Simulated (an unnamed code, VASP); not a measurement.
MgSe in VASP and in the unnamed code

Contents of INCAR:

```
ALGO = Normal ; EDIFF = 1E-6
ENCUT = 600 ; GGA = PS
GGA_COMPAT = F ; ISIF = 2
ISMEAR = 0 ; LASPH = T
LCHARG = F ; LREAL = F
LWAVE = F ; NBANDS = 11
NELM = 120 ; PREC = Accurate
SIGMA = 0.01
```

KPOINTS

```
k-points
0
Gamma
  6 6 6
```

File POSCAR:

```
MgSe
1.0
    0.0000000000      2.9388459886      2.9388459886
    2.9388459886      0.0000000000      2.9388459886
    2.9388459886      2.9388459886      0.0000000000
Mg Se
1 1
Direct
    0.0000000000      0.0000000000      0.0000000000
    0.2500000000      0.2500000000      0.2500000000
```

Input for the unnamed code:

```yaml
crystal:
  lattice:
    - [0.0, 2.9388459886, 2.9388459886]
    - [2.9388459886, 0.0, 2.9388459886]
    - [2.9388459886, 2.9388459886, 0.0]
  atoms:
    - { symbol: Mg, position: [0.0, 0.0, 0.0] }
    - { symbol: Se, position: [0.25, 0.25, 0.25] }
basis:
  ecutwfc: 420
kpoints:
  mp_grid: { grid: [6, 6, 6] }
  band_path:
    path:
      - [0.0, 0.0, 0.0]
      - [0.0, 0.0, 0.0]
      - [0.5, 0.5, 0.0]
      - [0.5, 0.5, 0.5]
      - [0.0056127824, 0.0056127824, 0.0]
      - [-0.0056127824, -0.0056127824, 0.0]
      - [0.0056127824, 0.0056127824, 0.0]
      - [-0.0056127824, -0.0056127824, 0.0]
    npoints: 1
hamiltonian:
  xc: pbesol
  pseudopotentials: { kind: paw, paw: { folder: soft_1 } }
scf:
  occupations: { method: fixed }
  n_extra_bands: 5
output:
  forces: true
  stress: true
  eigenvalues: true
```

Alike in both runs: task single point; functional PBEsol; k mesh 6 × 6 × 6; no spin polarisation.

|  | VASP | unnamed code |
| --- | --- | --- |
| version | VASP 6.6.1 | unnamed code |
| potentials or method | VASP PAW PBE potentials, release 64 (Mg, Se), cutoff 600 eV | scalar-relativistic, plane waves, PAW |
| occupations | gaussian, width 0.01 eV | fixed |
| valence electrons in the cell | 8 | 26 |

```csv
,VASP,unnamed code,unnamed code less VASP
gap on the k mesh at the Fermi level (eV),2.65,2.65,-0.003
least direct gap on the mesh (eV),2.65,2.65,-0.003
pressure (GPa),1.5,1.5,-0.02
```

VASP's potentials were made for PBE, not for PBEsol, and the unnamed code warns of the same on its side. VASP's potentials hold 8 valence electrons a cell and the unnamed code's 26, so a difference there can come from the potentials and not from the codes.

Cost of the runs:

|  | VASP | unnamed code |
| --- | --- | --- |
| wall time | not given | 0.99 s |
| run on | 1 core | 4 threads |
| processor | Intel Xeon Platinum 8559C (Emerald Rapids) | Intel Xeon Platinum 8488C (Sapphire Rapids) |
| launch command | `mpirun -np 1 vasp_std > vasp.out` | `dft run input.yaml --threads 4 --pin off --max-ram 10240MiB --backend cpu --events-out ev --progress --plain --runs-dir out` |

Each run was timed once on a host shared with other jobs, which can slow it. A time includes anything else that the run computed. The unnamed code was a development build.
